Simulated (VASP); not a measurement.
# YTaP2 (P3m1) in VASP: relaxation of cell and atoms with PBE

Aim: the relaxation of cell and atoms of YTaP2 with PBE.

Everything below comes from runs of VASP 6.6.1. Logs are shortened: lines on timing, memory, paths and dates and some standing lists are left out, and cuts for length are marked.

### Step 1. The cell of the first run

It takes space group P3m1 (No. 156, trigonal). Conventional cell: a = 4.240 Å, b = 4.240 Å, c = 6.924 Å, α = 90.00°, β = 90.00°, γ = 120.00°. Within 3.4 Å of Y (site symmetry 3m) lie 4 P at 2.60 Å. Within 3.4 Å of Ta (site symmetry 3m) lie 4 P at 2.60 Å. P (site symmetry 3m) has 3 Y at 2.60 Å and 1 Ta at 2.60 Å within 3.4 Å. Within 3.4 Å of P (site symmetry 3m) lie 3 Ta at 2.60 Å and 1 Y at 2.60 Å.

### Step 2. Relaxation of cell and atoms, PBE

File INCAR:

```
SYSTEM = YTaP2
ALGO     = Normal         ! electronic algorithm
EDIFF    = 1E-7           ! SCF threshold, eV
EDIFFG   = -0.04          ! ionic threshold
ENCUT    = 600            ! plane-wave cutoff, eV
GGA      = PE             ! functional
IBRION   = 2              ! ionic algorithm
ISIF     = 3              ! what is computed and relaxed
ISMEAR   = 0              ! smearing method
LASPH    = .True.         ! aspherical terms in the spheres
LCHARG   = .False.        ! write CHGCAR
LREAL    = .False.        ! projectors in reciprocal space
LWAVE    = .False.        ! write WAVECAR
NELM     = 60             ! most SCF steps
NSW      = 90             ! ionic steps
PREC     = Accurate       ! precision mode
SIGMA    = 0.1            ! smearing width, eV
```

File KPOINTS:

```
k-points
0
Gamma
  6 6 4
  0 0 0
```

File POSCAR:

```
YTaP2
1.0
    4.2397875800      0.0000000000      0.0000000000
   -2.1198937900      3.6717637500      0.0000000000
    0.0000000000      0.0000000000      6.9235731200
Y Ta P
1 1 2
Direct
    0.6666666700      0.3333333300      0.5000000000
    0.3333333300      0.6666666700      0.0000000000
    0.3333333300      0.6666666700      0.3750000000
    0.6666666700      0.3333333300      0.8750000000
```

Potentials or basis: VASP PAW PBE potentials, release 64 (Y_sv, Ta_pv, P).

Command:

```console
$ cat potpaw_PBE.64/Y_sv/POTCAR potpaw_PBE.64/Ta_pv/POTCAR potpaw_PBE.64/P/POTCAR > POTCAR
$ mpirun -np 1 vasp_std > vasp.out
```

OUTCAR:

```text
SYSTEM = YTaP2
   EDIFF = 1E-7
   EDIFFG = -0.04
   ENCUT = 600
   GGA = PE
   IBRION = 2
   ISIF = 3
   ISMEAR = 0
   LASPH = .True.
   LREAL = .False.
   NELM = 60
   NSW = 90
   PREC = Accurate

 ion  position               nearest neighbor table
   1  0.667  0.333  0.500-   3 2.60   3 2.60   3 2.60   4 2.60
   2  0.333  0.667  0.000-   4 2.60   4 2.60   4 2.60   3 2.60
   3  0.333  0.667  0.375-   1 2.60   1 2.60   1 2.60   2 2.60
   4  0.667  0.333  0.875-   2 2.60   2 2.60   2 2.60   1 2.60

  LATTYP: Found a hexagonal cell.
 ALAT       =     4.2397875800
 C/A-ratio  =     1.6330000004

  Lattice vectors:

 A1 = (   4.2397875800,   0.0000000000,   0.0000000000)
 A2 = (  -2.1198937900,   3.6717637500,   0.0000000000)
 A3 = (   0.0000000000,   0.0000000000,   6.9235731200)

Analysis of symmetry for initial positions (statically):
=====================================================================
 Subroutine PRICEL returns:
 Original cell was already a primitive cell.

 Routine SETGRP: Setting up the symmetry group for a
 hexagonal supercell.

 Subroutine GETGRP returns: Found  6 space group operations
 (whereof  6 operations were pure point group operations)
 out of a pool of 24 trial point group operations.

The static configuration has the point symmetry C_3v.

Analysis of symmetry for dynamics (positions and initial velocities):
=====================================================================
 Subroutine PRICEL returns:
 Original cell was already a primitive cell.

 Routine SETGRP: Setting up the symmetry group for a
 hexagonal supercell.

 Subroutine GETGRP returns: Found  6 space group operations
 (whereof  6 operations were pure point group operations)
 out of a pool of 24 trial point group operations.

The dynamic configuration has the point symmetry C_3v.

 Subroutine INISYM returns: Found  6 space group operations
 (whereof  6 operations are pure point group operations),
 and found     1 'primitive' translations

----------------------------------------------------------------------------------------

                                     Primitive cell

  volume of cell :     107.7827

  direct lattice vectors                    reciprocal lattice vectors
     4.239787580  0.000000000  0.000000000     0.235860873  0.136174339  0.000000000
    -2.119893790  3.671763750  0.000000000     0.000000000  0.272348677  0.000000000
     0.000000000  0.000000000  6.923573120     0.000000000  0.000000000  0.144434092

  length of vectors
     4.239787580  4.239787579  6.923573120     0.272348677  0.272348677  0.144434092

  position of ions in fractional coordinates (direct lattice)
     0.666666670  0.333333330  0.500000000
     0.333333330  0.666666670  0.000000000
     0.333333330  0.666666670  0.375000000
     0.666666670  0.333333330  0.875000000

  ion indices of the primitive-cell ions
   primitive index   ion index
                 1           1
                 2           2
                 3           3
                 4           4

----------------------------------------------------------------------------------------

 KPOINTS: k-points

Automatic generation of k-mesh.
 Grid dimensions read from file:
 generate k-points for:    6    6    4

 Generating k-lattice:

  Cartesian coordinates                     Fractional coordinates (reciprocal lattice)
     0.039310146  0.022695723  0.000000000     0.166666667  0.000000000  0.000000000
     0.000000000  0.045391446  0.000000000     0.000000000  0.166666667  0.000000000
     0.000000000  0.000000000  0.036108523     0.000000000  0.000000000  0.250000000

  Length of vectors
     0.045391446  0.045391446  0.036108523

  Shift w.r.t. Gamma in fractional coordinates (k-lattice)
     0.000000000  0.000000000  0.000000000

 Subroutine IBZKPT returns following result:
 ===========================================

 Found     24 irreducible k-points:

 Following reciprocal coordinates:
            Coordinates               Weight
  0.000000  0.000000  0.000000      1.000000
  0.166667 -0.000000  0.000000      6.000000
  0.333333 -0.000000  0.000000      6.000000
  0.500000 -0.000000  0.000000      3.000000
  0.166667  0.166667  0.000000      6.000000
  0.333333  0.166667  0.000000     12.000000
[... 16 lines left out ...]
  0.333333  0.166667  0.500000     12.000000
  0.333333  0.333333  0.500000      2.000000
   k-points           NKPTS =     24   k-points in BZ     NKDIM =     24   number of bands    NBANDS=     20
   number of dos      NEDOS =    301   number of ions     NIONS =      4
   total plane-waves  NPLWV =  72576
   dimension x,y,z NGX =    36 NGY =   36 NGZ =   56
   dimension x,y,z NGXF=    72 NGYF=   72 NGZF=  112
   ions per type =               1   1   2
   NGX,Y,Z   is equivalent  to a cutoff of  14.12, 14.12, 13.45 a.u.
   NGXF,Y,Z  is equivalent  to a cutoff of  28.23, 28.23, 26.89 a.u.
 SYSTEM =  YTaP2
   PREC   = accura    normal or accurate (medium, high low for compatibility)
   ISTART =      0    job   : 0-new  1-cont  2-samecut
   ICHARG =      2    charge: 1-file 2-atom 10-const
   ISPIN  =      1    spin polarized calculation?
   LNONCOLLINEAR =      F non collinear calculations
   LSORBIT =      F    spin-orbit coupling
   LASPH  =      T    aspherical Exc in radial PAW
   ENCUT  =  600.0 eV  44.10 Ry    6.64 a.u.   8.47  8.47 13.83*2*pi/ulx,y,z
   NELM   =     60;   NELMIN=  2; NELMDL= -5     # of ELM steps
   EDIFF  = 0.1E-06   stopping-criterion for ELM
   LREAL  =      F    real-space projection
   EDIFFG = -.4E-01   stopping-criterion for IOM
   NSW    =     90    number of steps for IOM
   IBRION =      2    ionic relax: 0-MD 1-quasi-New 2-CG
   NFREE  =      1    steps in history (QN), initial steepest desc. (CG)
   ISIF   =      3    stress and relaxation
   ISYM   =      2    0-nonsym 1-usesym 2-fastsym
   POTIM  = 0.5000    time-step for ionic-motion
   TEBEG  =    0.0;   TEEND  =   0.0 temperature during run
   PSTRESS=    0.0 pullay stress
   NELECT =      32.0000    total number of electrons
   NUPDOWN=      -1.0000    fix difference up-down
   EMIN   =  10.00;   EMAX   =-10.00  energy-range for DOS
   EFERMI =   0.00;   METHOD = LEGACY
   ISMEAR =     0;   SIGMA  =   0.10  broadening in eV -4-tet -1-fermi 0-gaus
   EFERMI_NEDOS =   21; number of points for ismear=-14 and -15
   IALGO  =     38    algorithm
   IMIX   =      4    mixing-type and parameters
     AMIX     =   0.40;   BMIX     =  1.00
     AMIX_MAG =   1.60;   BMIX_MAG =  1.00
  volume/ion in A,a.u.               =      26.95       181.84
  Fermi-wavevector in a.u.,A,eV,Ry     =   1.092132  2.063830 16.228379  1.192752
  Thomas-Fermi vector in A             =   2.228391
   LORBIT       =      0    0 simple, 1 ext, 2 COOP (PROOUT), +10 PAW based schemes
   GGA     = PE    functional components
   LHFCALC =     F    Hartree Fock is set to
   AEXX    =    0.0000 exact exchange contribution
   IVDW    =     0    specifies the selected vdW correction
   LEPSILON=     F    determine dielectric tensor
   LRPA    =     F    only Hartree local field effects (RPA)
 conjugate gradient relaxation of ions
 non-spin polarized calculation
 Gauss-broadening in eV      SIGMA  =   0.10
  energy-cutoff  :      600.00
  volume of cell :      107.78
 maximum number of plane-waves:      3652
 NGX is ok and might be reduce to    36
   NGX = 17   NGY = 17   NGZ = 27

--------------------------------------- Ionic step        1  -------------------------------------------

 number of electron      32.0000001 magnetization

 Free energy of the ion-electron system (eV)
  ---------------------------------------------------
  ext. energy  EPLUGINS =         0.00000000
  ---------------------------------------------------
  free energy    TOTEN  =       -30.08684874 eV

  energy without entropy =      -30.06612340  energy(sigma->0) =      -30.07648607

------------------------ aborting loop because EDIFF is reached ----------------------------------------

  FORCE on cell =-STRESS in cart. coord.  units (eV):
  Direction    XX          YY          ZZ          XY          YZ          ZX
  --------------------------------------------------------------------------------------
  -------------------------------------------------------------------------------------
  Total       -2.0908806     -2.0908806     -3.1429785      0.0000000     -0.0000000      0.0000000
  in kB      -31.0806939    -31.0806939    -46.7200050      0.0000000     -0.0000000      0.0000000
  external PRESSURE =     -36.2937976 kB  Pullay stress =       0.0000000 kB
[... 95 lines left out ...]
  FREE ENERGIE OF THE ION-ELECTRON SYSTEM (eV)
  ---------------------------------------------------
  free  energy   TOTEN  =       -30.5172554215 eV

  energy  without entropy=      -30.4979314123  energy(sigma->0) =      -30.50759342

 E-fermi :   4.1104     XC(G=0):  -9.4969

 val. band max:        4.1008113541   @ k =   0.0000   0.0000   0.0000
 cond. band min:       4.1341725426   @ k =   0.3333   0.1667   0.2500
 fundamental gap:      0.0333611886
 Fermi energy:         4.1103974208

 k-point     1 :       0.0000    0.0000    0.0000
  band No.  band energies     occupation
      1     -38.8686      2.00000
      2     -31.1433      2.00000
      3     -30.9973      2.00000
      4     -30.9973      2.00000
      5     -18.9257      2.00000
      6     -18.8768      2.00000
[... 541 lines left out ...]
     19       5.5163      0.00000
     20       5.7486      0.00000

 E-fermi :   5.0130     XC(G=0): -10.0579

 val. band max:        4.9771278519   @ k =   0.1667  -0.0000   0.2500
 cond. band min:       5.0495805173   @ k =   0.5000  -0.0000   0.2500
 fundamental gap:      0.0724526653
 Fermi energy:         5.0130393494

 k-point     1 :       0.0000    0.0000    0.0000
  band No.  band energies     occupation
      1     -37.1143      2.00000
      2     -30.2858      2.00000
      3     -30.2163      2.00000
      4     -30.2163      2.00000
      5     -17.3054      2.00000
      6     -17.2900      2.00000
[... 541 lines left out ...]
     19       6.5725      0.00000
     20       7.3862      0.00000

[... ionic steps 4 to 29 ...]

--------------------------------------- Ionic step       30  -------------------------------------------

 number of electron      32.0000000 magnetization

------------------------ aborting loop because EDIFF is reached ----------------------------------------
[... 71 lines left out ...]
--------------------------------------- Ionic step       32  -------------------------------------------

 number of electron      32.0000000 magnetization

 Free energy of the ion-electron system (eV)
  ---------------------------------------------------
  ext. energy  EPLUGINS =         0.00000000
  ---------------------------------------------------
  free energy    TOTEN  =       -31.95027773 eV

  energy without entropy =      -31.93296221  energy(sigma->0) =      -31.94161997

 E-fermi :   4.8765     XC(G=0):  -9.9721

 val. band max:        4.8423367377   @ k =   0.1667  -0.0000   0.2500
 cond. band min:       4.9114650780   @ k =   0.5000  -0.0000   0.2500
 fundamental gap:      0.0691283403
 Fermi energy:         4.8765307734

 k-point     1 :       0.0000    0.0000    0.0000
  band No.  band energies     occupation
      1     -37.3231      2.00000
      2     -30.4759      2.00000
      3     -30.4060      2.00000
      4     -30.4060      2.00000
      5     -17.4936      2.00000
      6     -17.4842      2.00000
[... 572 lines left out ...]
  FREE ENERGIE OF THE ION-ELECTRON SYSTEM (eV)
  ---------------------------------------------------
  free  energy   TOTEN  =       -31.9502777261 eV

  energy  without entropy=      -31.9329622056  energy(sigma->0) =      -31.94161997

 reached required accuracy - stopping structural energy minimisation
```

It took 44 min on 1 thread of AMD EPYC 7R43 (Zen 3), shared host; peak memory 0.28 GiB.

Results:

```
Free energy                            : -31.9503 eV
Relaxed volume                         : 22.73 Å³/atom
Relaxed cell                           : a = 4.485 Å, b = 4.485 Å, c = 5.219 Å, α = 90.00°, β = 90.00°, γ = 120.00°
Space group after relaxing (to 0.05 Å) : P-6m2 (No. 187)
Energy gained by relaxing              : 465.9 meV/atom
Ionic steps                            : 32
Pressure after relaxing                : -0.1 GPa
Largest force after relaxing           : 0.038 eV/Å
Band gap on the k mesh                 : zero (band 16 reaches 6.11 eV, above the bottom of band 17 at 4.05 eV)
```

Forces in eV/Å, atoms in the order of the input:
```
Y    0.000  0.000 -0.038
Ta   0.000  0.000 -0.006
P    0.000  0.000  0.031
P    0.000  0.000  0.014
```

Stress tensor (GPa, compression positive):
```
-0.12  0.00  0.00
 0.00 -0.12  0.00
 0.00  0.00 -0.20
```

Step by step:
| step | energy change (eV) | largest force (eV/Å) | pressure (GPa) | volume (Å³) |
| --- | --- | --- | --- | --- |
| 1 | 0.0000 | 2.4360 | -3.63 | 107.78 |
| 2 | -0.4274 | 1.3187 | 3.16 | 98.53 |
| 3 | -0.4304 | 1.2095 | 4.07 | 97.64 |
| 4 | -0.6217 | 1.2669 | 0.19 | 102.44 |
| 5 | -0.6245 | 1.3738 | -0.30 | 103.15 |
| 6 | -0.6975 | 0.1483 | -1.98 | 104.22 |
| 7 | -0.6978 | 0.1915 | -2.07 | 104.29 |
| 8 | -0.7759 | 0.0652 | -0.93 | 101.74 |
| 9 | -0.8695 | 0.4425 | 1.30 | 97.01 |
| 10 | -0.7394 | 1.9937 | 8.03 | 87.47 |
| 11 | -0.8847 | 0.7932 | 2.66 | 94.95 |
| 12 | -0.9407 | 0.9314 | 1.69 | 94.81 |
| 13 | -1.0191 | 1.6846 | -0.32 | 94.09 |
| 14 | -1.0451 | 2.4975 | -0.90 | 93.60 |
| 15 | -0.8753 | 3.0292 | 0.73 | 92.31 |
| 16 | -1.0428 | 2.6505 | -0.78 | 93.50 |
| 17 | -1.0964 | 2.6737 | -1.09 | 93.24 |
| 18 | -1.1218 | 2.5873 | -1.09 | 92.92 |
| 19 | -1.1957 | 2.3368 | -1.11 | 92.58 |
| 20 | -1.3668 | 1.7709 | -0.59 | 91.56 |
| 21 | -1.4579 | 2.1372 | 2.35 | 89.56 |
| 22 | -1.4699 | 1.6700 | 1.26 | 90.12 |
| 23 | -1.5623 | 1.4130 | 0.44 | 90.71 |
| 24 | -1.6978 | 1.2070 | -1.51 | 92.48 |
| 25 | -1.7009 | 1.2854 | -1.76 | 92.77 |
| 26 | -1.7823 | 1.0229 | -0.67 | 91.50 |
| 27 | -1.8450 | 0.2818 | 2.37 | 88.71 |
| 28 | -1.8471 | 0.4232 | 1.81 | 89.17 |
| 29 | -1.8620 | 0.1617 | -0.33 | 91.11 |
| 30 | -1.8628 | 0.1088 | 0.04 | 90.74 |
| 31 | -1.8633 | 0.0629 | -0.07 | 90.84 |
| 32 | -1.8634 | 0.0383 | -0.14 | 90.91 |

Final structure:
```xyz
4
Lattice="4.4850 0.0000 0.0000 -2.2425 3.8841 0.0000 0.0000 0.0000 5.2189" Properties=species:S:1:pos:R:3 pbc="T T T"
Y     2.2425    1.2947    2.2872
Ta    0.0000    2.5894    4.8914
P     0.0000    2.5894    2.2790
P     2.2425    1.2947    4.8944
```

Caveat: the volume moved by over 15 % at a fixed basis, so the end points are rough; spin-orbit coupling is left out, which moves the levels of the heavy elements.
